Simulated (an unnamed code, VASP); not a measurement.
## One calculation of Nb, two programs

The input INCAR:

```
SYSTEM = Nb
PREC = Accurate ; ENCUT = 520
EDIFF = 1E-7 ; ISMEAR = 0
SIGMA = 0.15 ; LREAL = .FALSE.
LASPH = .TRUE. ; NELM = 100
ALGO = Normal ; ISIF = 2
LWAVE = .FALSE. ; LCHARG = .TRUE.
GGA = PS ; LELF = .TRUE.
LVHAR = .TRUE. ; NBANDS = 12
```

The input KPOINTS:

```
regular mesh
0
G
  20 20 20
  0 0 0
```

The input POSCAR:

```
Nb
1.0
    0.0000000000      1.9458000000      1.9458000000
    1.9458000000      0.0000000000      1.9458000000
    1.9458000000      1.9458000000      0.0000000000
Nb
1
Direct
    0.0000000000      0.0000000000      0.0000000000
```

Input for the unnamed code:

```yaml
crystal:
  lattice:
    - [0.0, 1.9458, 1.9458]
    - [1.9458, 0.0, 1.9458]
    - [1.9458, 1.9458, 0.0]
  atoms:
    - { symbol: Nb, position: [0.0, 0.0, 0.0] }
basis:
  ecutwfc: 420
kpoints:
  mp_grid: { grid: [20, 20, 20] }
hamiltonian:
  xc: pbesol
scf:
  occupations: { method: gaussian, width: 0.15 }
output:
  forces: true
  stress: true
  eigenvalues: true
```

Change from the starting cell: strain -0.080 along x and y, -0.080 along z, atoms carried along.

Alike in both runs: task single point; functional PBEsol; k mesh 20 × 20 × 20; occupations gaussian, width 0.15 eV; no spin polarisation.

```csv
,VASP,unnamed code
version,VASP 6.6.1,unnamed code
potentials or method,"VASP PAW PBE potentials, release 64 (Nb_sv)","scalar-relativistic, plane waves, PAW"
plane-wave cutoff (eV),520,420
valence electrons in the cell,13,13
```

```csv
,VASP,unnamed code,unnamed code less VASP
gap on the k mesh at the Fermi level (eV),none,none,-
pressure (GPa),51.4,51.8,+0.32
```

VASP's potentials were made for PBE, not for PBEsol. A gap of «none» marks a metal or a gap that the smearing closes. Both programs put the cell under a high pressure, so it lies far from rest at this level.

Run times:

- unnamed code: 1.2 s of wall time on 1 thread (processor not recorded), started by `dft run input.yaml --threads 1 --pin off --max-ram 1228MiB --backend cpu --events-out ev --progress --plain --runs-dir out`.

Each run was timed once on a shared host, so it is rough. A run may also have computed things that aren't shown. The unnamed code was a development build.
